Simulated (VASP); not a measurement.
# H18C11S5O5 in VASP: single point with PBE

Aim: the single point of H18C11S5O5 with PBE.

All numbers are computed with VASP 6.6.1; they aren't measurements. Logs are shortened: lines on timing, memory, paths and dates and some standing lists are left out, and cuts for length are marked.

### 1 The cell of the first run

The cell holds a disordered packing, 39 atoms: a = 8.841 Å, b = 8.841 Å, c = 8.841 Å, α = 90.00°, β = 90.00°, γ = 90.00°.

### 2 Single point, PBE

File INCAR:

```
ALGO     = Normal         # electronic algorithm
EDIFF    = 1E-6           # SCF threshold, eV
ENCUT    = 520            # plane-wave cutoff, eV
GGA      = PE             # functional
GGA_COMPAT= False        
ISIF     = 2              # what is computed and relaxed
ISMEAR   = -1             # smearing method
LASPH    = True           # aspherical terms in the spheres
LCHARG   = False          # write CHGCAR
LREAL    = Auto         
LWAVE    = False          # write WAVECAR
NBANDS   = 86             # bands
NELM     = 120            # most SCF steps
PREC     = Accurate       # precision mode
SIGMA    = 0.02           # smearing width, eV
```

File KPOINTS:

```
k-points
0
Gamma
  1 1 1
```

File POSCAR:

```
H18C11S5O5
1.0
    8.8408230000      0.0000000000      0.0000000000
    0.0000000000      8.8408230000      0.0000000000
    0.0000000000      0.0000000000      8.8408230000
C H O S
11 18 5 5
Direct
    0.0456857919     -0.0079630595      0.0561259964
    0.1102499168      0.1201811189      0.1636046780
    0.2326706462      0.1528477609      0.6975368696
    0.3354665058      0.2782772599      0.7520906142
    0.3290191422      0.6974237579      0.8004910855
    0.2219702849      0.7332688371      0.6634223986
    0.4986074260      0.4150405454      0.3012615454
    0.8225591667      0.5714173895      0.0395438298
    0.6686707787      0.8883675196      0.6067647774
    0.8714686404      0.3461329336      0.3883801316
    0.3023021725      0.8173334089      0.2057274532
   -0.0736469897     -0.0535809845      0.0858291134
    0.0540786757      0.0464210176     -0.0480272029
    0.0733755217     -0.1428373806      0.0822547856
    0.2321729549      0.1316732616      0.1325329101
    0.0404034783      0.2226602659      0.1451901028
    0.1007485389      0.1170592376      0.2887627091
    0.1899031346      0.1953664269      0.5783511331
    0.3130138450      0.0776737641      0.6489554196
    0.1131908195      0.1280423780      0.7237674592
    0.3005715644      0.3773065019      0.7059410645
    0.3426264727      0.2891133552      0.8865803557
    0.4487138810      0.2461874873      0.7091081905
    0.4476732539      0.7230887894      0.8101281973
    0.2730741244      0.7680846003      0.8924282276
    0.3086703580      0.5862802592      0.8322641455
    0.1035084630      0.6914514633      0.6795294963
    0.1945067784      0.8473532385      0.6732970449
    0.2849056021      0.6951841474      0.5449605766
    0.4765167225      0.3478748528      0.1868830538
    0.8197992427      0.4635993730     -0.0305401432
    0.6491703318      0.9390754684      0.4861877678
    0.7722584198      0.2927216165      0.3281934272
    0.3761414520      0.9212716961      0.1593969249
    0.4495848407      0.4350273725      0.4849774733
    0.7765340399      0.7211206468      0.1200680072
    0.7088027891      0.8140984160      0.7591261583
    1.0073722774      0.3911966114      0.4877260861
    0.2175928644      0.6623704603      0.2394007888
```

Potentials or basis: VASP PAW PBE potentials, release 64 (C, H, O, S).

Started as:

```sh
$ cat potpaw_PBE.64/C/POTCAR potpaw_PBE.64/H/POTCAR potpaw_PBE.64/O/POTCAR potpaw_PBE.64/S/POTCAR > POTCAR
$ mpirun -np 1 vasp_gam > vasp.out
```

OUTCAR:

```text
EDIFF = 1E-6
   ENCUT = 520
   GGA = PE
   ISIF = 2
   ISMEAR = -1
   LASPH = True
   LREAL = Auto
   NELM = 120
   PREC = Accurate

 ion  position               nearest neighbor table
   1  0.046  0.992  0.056-  13 1.04  12 1.16  14 1.24   2 1.58
   2  0.110  0.120  0.164-  16 1.11  17 1.11  15 1.12   1 1.58
   3  0.233  0.153  0.698-  19 1.06  20 1.10  18 1.18   4 1.51
   4  0.335  0.278  0.752-  21 1.01  23 1.11  22 1.19   3 1.51
   5  0.329  0.697  0.800-  26 1.04  24 1.08  25 1.14   6 1.57
   6  0.222  0.733  0.663-  28 1.04  27 1.12  29 1.23   5 1.57
   7  0.499  0.415  0.301-  30 1.19  35 1.69
   8  0.823  0.571  0.040-  31 1.14  36 1.56
   9  0.669  0.888  0.607-  32 1.17  37 1.54
  10  0.871  0.346  0.388-  33 1.13  38 1.54
  11  0.302  0.817  0.206-  34 1.20  39 1.59
  12  0.926  0.946  0.086-   1 1.16
  13  0.054  0.046  0.952-   1 1.04
  14  0.073  0.857  0.082-   1 1.24
  15  0.232  0.132  0.133-   2 1.12
  16  0.040  0.223  0.145-   2 1.11
  17  0.101  0.117  0.289-   2 1.11
[... 20 lines left out ...]
  38  0.007  0.391  0.488-  10 1.54
  39  0.218  0.662  0.239-  11 1.59

  LATTYP: Found a simple cubic cell.
 ALAT       =     8.8408230000

  Lattice vectors:

 A1 = (   8.8408230000,   0.0000000000,   0.0000000000)
 A2 = (   0.0000000000,   8.8408230000,   0.0000000000)
 A3 = (   0.0000000000,   0.0000000000,   8.8408230000)

Analysis of symmetry for initial positions (statically):
=====================================================================
 Subroutine PRICEL returns:
 Original cell was already a primitive cell.

 Routine SETGRP: Setting up the symmetry group for a
 simple cubic supercell.

 Subroutine GETGRP returns: Found  1 space group operations
 (whereof  1 operations were pure point group operations)
 out of a pool of 48 trial point group operations.

The static configuration has the point symmetry C_1 .

Analysis of symmetry for dynamics (positions and initial velocities):
=====================================================================
 Subroutine PRICEL returns:
 Original cell was already a primitive cell.

 Routine SETGRP: Setting up the symmetry group for a
 simple cubic supercell.

 Subroutine GETGRP returns: Found  1 space group operations
 (whereof  1 operations were pure point group operations)
 out of a pool of 48 trial point group operations.

The dynamic configuration has the point symmetry C_1 .

 Subroutine INISYM returns: Found  1 space group operations
 (whereof  1 operations are pure point group operations),
 and found     1 'primitive' translations

----------------------------------------------------------------------------------------

                                     Primitive cell

  volume of cell :     691.0001

  direct lattice vectors                    reciprocal lattice vectors
     8.840823000  0.000000000  0.000000000     0.113111641  0.000000000  0.000000000
     0.000000000  8.840823000  0.000000000     0.000000000  0.113111641  0.000000000
     0.000000000  0.000000000  8.840823000     0.000000000  0.000000000  0.113111641

  length of vectors
     8.840823000  8.840823000  8.840823000     0.113111641  0.113111641  0.113111641

  position of ions in fractional coordinates (direct lattice)
     0.045685792  0.992036941  0.056125996
     0.110249917  0.120181119  0.163604678
     0.232670646  0.152847761  0.697536870
     0.335466506  0.278277260  0.752090614
     0.329019142  0.697423758  0.800491085
     0.221970285  0.733268837  0.663422399
[... 31 lines left out ...]
     0.007372277  0.391196611  0.487726086
     0.217592864  0.662370460  0.239400789

  ion indices of the primitive-cell ions
   primitive index   ion index
                 1           1
                 2           2
                 3           3
                 4           4
                 5           5
                 6           6
[... 31 lines left out ...]
                38          38
                39          39

----------------------------------------------------------------------------------------

 KPOINTS: k-points

Automatic generation of k-mesh.
 Grid dimensions read from file:
 generate k-points for:    1    1    1

 Generating k-lattice:

  Cartesian coordinates                     Fractional coordinates (reciprocal lattice)
     0.113111641  0.000000000  0.000000000     1.000000000  0.000000000  0.000000000
     0.000000000  0.113111641  0.000000000     0.000000000  1.000000000  0.000000000
     0.000000000  0.000000000  0.113111641     0.000000000  0.000000000  1.000000000

  Length of vectors
     0.113111641  0.113111641  0.113111641

  Shift w.r.t. Gamma in fractional coordinates (k-lattice)
     0.000000000  0.000000000  0.000000000

 Subroutine IBZKPT returns following result:
 ===========================================

 Found      1 irreducible k-points:

 Following reciprocal coordinates:
            Coordinates               Weight
  0.000000  0.000000  0.000000      1.000000
   k-points           NKPTS =      1   k-points in BZ     NKDIM =      1   number of bands    NBANDS=     86
   number of dos      NEDOS =    301   number of ions     NIONS =     39
   total plane-waves  NPLWV = 343000
   dimension x,y,z NGX =    70 NGY =   70 NGZ =   70
   dimension x,y,z NGXF=   140 NGYF=  140 NGZF=  140
   ions per type =              11  18   5   5
   NGX,Y,Z   is equivalent  to a cutoff of  13.16, 13.16, 13.16 a.u.
   NGXF,Y,Z  is equivalent  to a cutoff of  26.33, 26.33, 26.33 a.u.
 SYSTEM =  unknown system
   PREC   = accura    normal or accurate (medium, high low for compatibility)
   ISTART =      0    job   : 0-new  1-cont  2-samecut
   ICHARG =      2    charge: 1-file 2-atom 10-const
   ISPIN  =      1    spin polarized calculation?
   LNONCOLLINEAR =      F non collinear calculations
   LSORBIT =      F    spin-orbit coupling
   LASPH  =      T    aspherical Exc in radial PAW
   ENCUT  =  520.0 eV  38.22 Ry    6.18 a.u.  16.44 16.44 16.44*2*pi/ulx,y,z
   NELM   =    120;   NELMIN=  2; NELMDL= -5     # of ELM steps
   EDIFF  = 0.1E-05   stopping-criterion for ELM
   LREAL  =      T    real-space projection
   EDIFFG = 0.1E-04   stopping-criterion for IOM
   NSW    =      0    number of steps for IOM
   IBRION =     -1    ionic relax: 0-MD 1-quasi-New 2-CG
   NFREE  =      0    steps in history (QN), initial steepest desc. (CG)
   ISIF   =      2    stress and relaxation
   ISYM   =      2    0-nonsym 1-usesym 2-fastsym
   POTIM  = 0.5000    time-step for ionic-motion
   TEBEG  =    0.0;   TEEND  =   0.0 temperature during run
   PSTRESS=    0.0 pullay stress
   NELECT =     122.0000    total number of electrons
   NUPDOWN=      -1.0000    fix difference up-down
   EMIN   =  10.00;   EMAX   =-10.00  energy-range for DOS
   EFERMI =   0.00;   METHOD = LEGACY
   ISMEAR =    -1;   SIGMA  =   0.02  broadening in eV -4-tet -1-fermi 0-gaus
   EFERMI_NEDOS =   21; number of points for ismear=-14 and -15
   IALGO  =     38    algorithm
   IMIX   =      4    mixing-type and parameters
     AMIX     =   0.40;   BMIX     =  1.00
     AMIX_MAG =   1.60;   BMIX_MAG =  1.00
  volume/ion in A,a.u.               =      17.72       119.57
  Fermi-wavevector in a.u.,A,eV,Ry     =   0.918407  1.735538 11.476137  0.843472
  Thomas-Fermi vector in A             =   2.043486
   LORBIT       =      0    0 simple, 1 ext, 2 COOP (PROOUT), +10 PAW based schemes
   GGA     = PE    functional components
   LHFCALC =     F    Hartree Fock is set to
   AEXX    =    0.0000 exact exchange contribution
   IVDW    =     0    specifies the selected vdW correction
   LEPSILON=     F    determine dielectric tensor
   LRPA    =     F    only Hartree local field effects (RPA)
 non-spin polarized calculation
  energy-cutoff  :      520.00
  volume of cell :      691.00
 maximum number of plane-waves:      9403
 NGX is ok and might be reduce to    70
   NGX = 33   NGY = 33   NGZ = 33

 number of electron     122.0000004 magnetization

 Free energy of the ion-electron system (eV)
  ---------------------------------------------------
  ext. energy  EPLUGINS =         0.00000000
  ---------------------------------------------------
  free energy    TOTEN  =      -215.11618871 eV

  energy without entropy =     -215.11618871  energy(sigma->0) =     -215.11618871

 E-fermi :  -2.4401     XC(G=0):  -6.1411

 val. band max:       -3.0117921831   @ k =   0.0000   0.0000   0.0000
 cond. band min:      -0.1432101073   @ k =   0.0000   0.0000   0.0000
 fundamental gap:      2.8685820757
 Fermi energy:        -2.4401477361

 k-point     1 :       0.0000    0.0000    0.0000
  band No.  band energies     occupation
      1     -25.7851      2.00000
      2     -25.7442      2.00000
      3     -24.9666      2.00000
      4     -24.7400      2.00000
      5     -24.4423      2.00000
      6     -17.2232      2.00000
[... 65 lines left out ...]
     72       2.3722      0.00000
     73       3.4759      0.00000
 [bands above 73 left out]

------------------------ aborting loop because EDIFF is reached ----------------------------------------

  FORCE on cell =-STRESS in cart. coord.  units (eV):
  Direction    XX          YY          ZZ          XY          YZ          ZX
  --------------------------------------------------------------------------------------
  -------------------------------------------------------------------------------------
  Total        0.9744748     10.1760262     -0.6962047     -1.4105349     -1.2136434      6.7579489
  in kB        2.2594520     23.5944964     -1.6142449     -3.2705164     -2.8139967     15.6692206
  external PRESSURE =       8.0799012 kB  Pullay stress =       0.0000000 kB

 VOLUME and BASIS-vectors are now :
 -----------------------------------------------------------------------------
  energy-cutoff  :      520.00
  volume of cell :      691.00
      direct lattice vectors                 reciprocal lattice vectors
     8.840823000  0.000000000  0.000000000     0.113111641  0.000000000  0.000000000
     0.000000000  8.840823000  0.000000000     0.000000000  0.113111641  0.000000000
     0.000000000  0.000000000  8.840823000     0.000000000  0.000000000  0.113111641

 POSITION                                       TOTAL-FORCE (eV/Angst)
 -----------------------------------------------------------------------------------
      0.40390      8.77042      0.49620        -1.616483     -3.082454      4.518932
      0.97470      1.06250      1.44640        -0.336113     -0.539898     -0.110021
      2.05700      1.35130      6.16680        -1.119922      1.707895     -3.686503
      2.96580      2.46020      6.64910         0.717734     -2.657033      4.093993
      2.90880      6.16580      7.07700        -2.869528      2.104376      0.720870
      1.96240      6.48270      5.86520         2.198831     -2.035696     -1.403216
[... 31 lines left out ...]
      0.06518      3.45850      4.31190         0.790274      0.925928      0.391246
      1.92370      5.85590      2.11650         0.506267      1.225451      0.147961
 -----------------------------------------------------------------------------------
    total drift:                                0.006571     -0.009527     -0.010672

  FREE ENERGIE OF THE ION-ELECTRON SYSTEM (eV)
  ---------------------------------------------------
  free  energy   TOTEN  =      -215.1161887122 eV

  energy  without entropy=     -215.1161887122  energy(sigma->0) =     -215.11618871
```

It took 3.9 min on 1 thread of Intel Xeon 8481C, shared host; peak memory 0.71 GiB.

What came out:

```yaml
Free_energy: -215.1162 eV
Pressure: 0.8 GPa
Largest_force: 5.704 eV/Å
Band_gap_on_the_k_mesh: 2.87 eV
```

Forces on the atoms (eV/Å):
```
C   -1.616 -3.082  4.519
C   -0.336 -0.540 -0.110
C   -1.120  1.708 -3.687
C    0.718 -2.657  4.094
C   -2.870  2.104  0.721
C    2.199 -2.036 -1.403
C   -3.016 -2.027  2.459
C   -1.534  3.132  1.606
C    0.438 -0.167 -0.469
C    3.376  0.984  2.620
C    1.120  0.073 -1.368
H    0.564  2.100 -0.559
H    0.046 -0.347 -2.240
H    1.079  2.996 -1.269
H   -0.755  0.552  0.267
H    0.535  0.002 -0.649
H    0.187 -0.985 -0.247
H    0.808 -0.147  0.991
H   -0.247 -2.251  0.334
H    0.789 -0.566  1.378
H   -0.789  3.160 -0.841
H   -0.032 -0.086 -2.263
H   -0.168  0.493  0.438
H    0.428  0.260 -0.893
H    0.636 -0.642 -0.291
H    0.042 -2.151  0.747
H    0.835 -0.905 -0.209
H    0.237  2.352 -0.767
H   -1.889  0.995  2.277
O    1.262  1.525  0.311
O    0.986 -3.827 -2.188
O   -0.429  0.486 -0.625
O   -4.130 -1.784 -2.998
O   -1.119 -1.638  1.332
S    1.878  0.573 -3.202
S    0.325  0.343  0.781
S    0.265 -0.153  0.864
S    0.790  0.926  0.391
S    0.506  1.225  0.148
```

Levels at points of the mesh, in eV from the valence-band top:
| k point | band 59 | band 60 | band 61 | band 62 | band 63 | band 64 |
| --- | --- | --- | --- | --- | --- | --- |
| (0.00, 0.00, 0.00) | -0.39 | -0.27 | 0.00 | 2.87 | 3.86 | 4.20 |

Caveat: the k points lie up to 0.71 Å⁻¹ apart; the atoms stand as in a frame of molecular dynamics.
